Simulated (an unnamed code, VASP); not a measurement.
Ta in VASP and in the unnamed code

```
CELL_PARAMETERS angstrom
3.28130 0.00000 0.00000
0.00000 3.28130 0.00000
0.00000 0.00000 3.28130
ATOMIC_POSITIONS crystal
Ta 0.00000 0.00000 0.00000
Ta 0.50000 0.50000 0.50000
```

Alike in both runs: task single point; functional PBEsol; k mesh 12 × 12 × 12; occupations fermi-dirac, width 0.08 eV; no spin polarisation.

|  | VASP | unnamed code |
| --- | --- | --- |
| version | VASP 6.6.1 | unnamed code |
| potentials or method | VASP PAW PBE potentials, release 64 (Ta_pv), cutoff 520 eV | all-electron LAPW, scalar-relativistic |

|  | VASP | unnamed code | unnamed code less VASP |
| --- | --- | --- | --- |
| pressure (GPa) | 0.2 | -0.1 | -0.31 |

VASP's potentials were made for PBE, not for PBEsol. The unnamed code ran all-electron here, and VASP with PAW potentials.

Neither program's run includes spin-orbit coupling.

Run times:

|  | VASP | unnamed code |
| --- | --- | --- |
| wall time | not given | 24 s |
| run on | 1 core | 2 threads |
| processor | Intel Xeon 6975P-C (Granite Rapids) | Arm Neoverse V1 |
| launch command | `mpirun -np 1 vasp_std > vasp.out` | `dft run input.yaml --threads 2 --pin off --max-ram 4096MiB --backend cpu --events-out ev --progress --plain --runs-dir out` |

Each run was timed once on a host shared with other jobs, which can slow it. A run may also have computed things that aren't shown. The unnamed code was a development build.
